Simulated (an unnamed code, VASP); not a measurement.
One calculation of I, two programs

File INCAR:

```
SYSTEM = I
PREC = Accurate
ENCUT = 600
EDIFF = 1E-6
ISMEAR = 0
SIGMA = 0.1
LREAL = .False.
LASPH = .True.
NELM = 100
ALGO = Normal
ISIF = 3
LWAVE = .False.
LCHARG = .False.
GGA = PE
IBRION = 2
NSW = 90
EDIFFG = -0.04
```

Contents of KPOINTS:

```
regular mesh
0
Gamma
  4 4 4
  0 0 0
```

Contents of POSCAR:

```
I
1.0
    4.5555551526      0.0000000000      0.0000000000
   -3.0401243082      6.7387018553      0.0000000000
   -0.8410759932     -0.8835267923      6.7545921498
I
4
Direct
    0.2739872082      0.6615321376      0.3578884627
    0.3837695733      0.3690352584      0.9483494202
    0.7529624704      0.0600898779      0.5966517841
    0.3179909365      0.7724743750      0.8720322198
```

Input for the unnamed code:

```yaml
crystal:
  lattice:
    - [4.5555551526, 0.0, 0.0]
    - [-3.0401243082, 6.7387018553, 0.0]
    - [-0.8410759932, -0.8835267923, 6.7545921498]
  atoms:
    - { symbol: I, position: [0.2739872082, 0.6615321376, 0.3578884627] }
    - { symbol: I, position: [0.3837695733, 0.3690352584, 0.9483494202] }
    - { symbol: I, position: [0.7529624704, 0.0600898779, 0.5966517841] }
    - { symbol: I, position: [0.3179909365, 0.772474375, 0.8720322198] }
basis:
  ecutwfc: 420
kpoints:
  mp_grid: { grid: [4, 4, 4] }
hamiltonian:
  xc: pbe
scf:
  occupations: { method: gaussian, width: 0.1 }
  lower_state_search: "off"
output:
  forces: true
  stress: true
  eigenvalues: true
relax:
  adjacent_minimum: "off"
  f_tol: 0.04
  max_steps: 70
  cell: { stress_tol: 0.4 }
```

Alike in both runs: task relaxation of cell and atoms; functional PBE; k mesh 4 × 4 × 4; occupations gaussian, width 0.1 eV; no spin polarisation.

```csv
,VASP,unnamed code
version,VASP 6.6.1,unnamed code
potentials or method,"VASP PAW PBE potentials, release 64 (I), cutoff 600 eV","scalar-relativistic, plane waves, PAW"
valence electrons in the cell,28,68
```

VASP gave:

```
gap on the k mesh at the Fermi level, each at its own relaxed structure (eV) : 1.14
relaxed volume (Å³/atom)                                                     : 71.03
relaxed cell length with the largest relative difference (Å)                 : 11.518
```

**Question.** Which values does the unnamed code return?

**Answer.** gap on the k mesh at the Fermi level, each at its own relaxed structure (eV): 1.50; relaxed volume (Å³/atom): 57.62; relaxed cell length with the largest relative difference (Å): 7.430.

One of these differences is far larger than is usual between the two programs; its cause wasn't traced. VASP's potentials hold 28 valence electrons a cell and the unnamed code's 68, so a difference there can come from the potentials and not from the codes.

Spin-orbit coupling is off throughout. Noted on VASP's run: the volume moved by over 15 %.
